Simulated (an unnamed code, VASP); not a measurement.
## One calculation of ZrC, two programs

INCAR

```
SYSTEM = ZrC
PREC = Accurate ; ENCUT = 600
EDIFF = 1E-6 ; ISMEAR = 0
SIGMA = 0.05 ; LREAL = .False.
LASPH = .True. ; NELM = 120
ALGO = Normal ; ISIF = 2
LWAVE = .False. ; LCHARG = .False.
GGA = PE ; NBANDS = 15
GGA_COMPAT = .False.
```

File KPOINTS:

```
Automatic mesh
0
Gamma
  9 9 9
  0 0 0
```

POSCAR

```
ZrC
1.0
    0.0000000000      2.3650000000      2.3650000000
    2.3650000000      0.0000000000      2.3650000000
    2.3650000000      2.3650000000      0.0000000000
Zr C
1 1
Direct
    0.5000000000      0.5000000000      0.5000000000
   -0.0021141649     -0.0021141649      0.0021141649
```

Input for the unnamed code:

```yaml
crystal:
  lattice:
    - [0.0, 2.365, 2.365]
    - [2.365, 0.0, 2.365]
    - [2.365, 2.365, 0.0]
  atoms:
    - { symbol: Zr, position: [0.5, 0.5, 0.5] }
    - { symbol: C, position: [-0.0021141649, -0.0021141649, 0.0021141649] }
hamiltonian:
  xc: pbe
  pseudopotentials:
    kind: all_electron
    lapw: { muffin_tin_radii: { Zr: 1.238, C: 0.857 } }
kpoints:
  mp_grid: { grid: [9, 9, 9] }
scf:
  occupations: { method: gaussian, width: 0.05 }
  convergence: { dr2_threshold: 1.0e-09 }
output:
  eigenvalues: true
  forces: true
basis:
  ecutwfc: 400
```

Alike in both runs: task single point; functional PBE; k mesh 9 × 9 × 9; occupations gaussian, width 0.05 eV; no spin polarisation.

```csv
,VASP,unnamed code
version,VASP 6.6.1,unnamed code
potentials or method,"VASP PAW PBE potentials, release 64 (Zr_sv, C), cutoff 600 eV","all-electron LAPW, scalar-relativistic"
```

```csv
,VASP,unnamed code,unnamed code less VASP
gap on the k mesh at the Fermi level (eV),none,none,-
rms of the force components (eV/Å),0.041,0.041,-0.0002
```

Atom by atom the forces differ by 0.000 eV/Å (rms over components). A gap of «none» marks a metal or a gap that the smearing closes. The unnamed code ran all-electron here, and VASP with PAW potentials.

How long it took:

|  | unnamed code | VASP |
| --- | --- | --- |
| wall time | 9.5 s | not given |
| run on | 4 threads | 1 core |
| processor | Arm Neoverse V1 | Intel Xeon 8259CL |
| launch command | `dft run input.yaml --threads 4 --pin off --max-ram 8192MiB --backend cpu --events-out ev --progress --plain --runs-dir out` | `mpirun -np 1 vasp_std > vasp.out` |

Each time is that of a single run on a shared host, so it is rough. A time includes anything else that the run computed. The unnamed code was a development build.
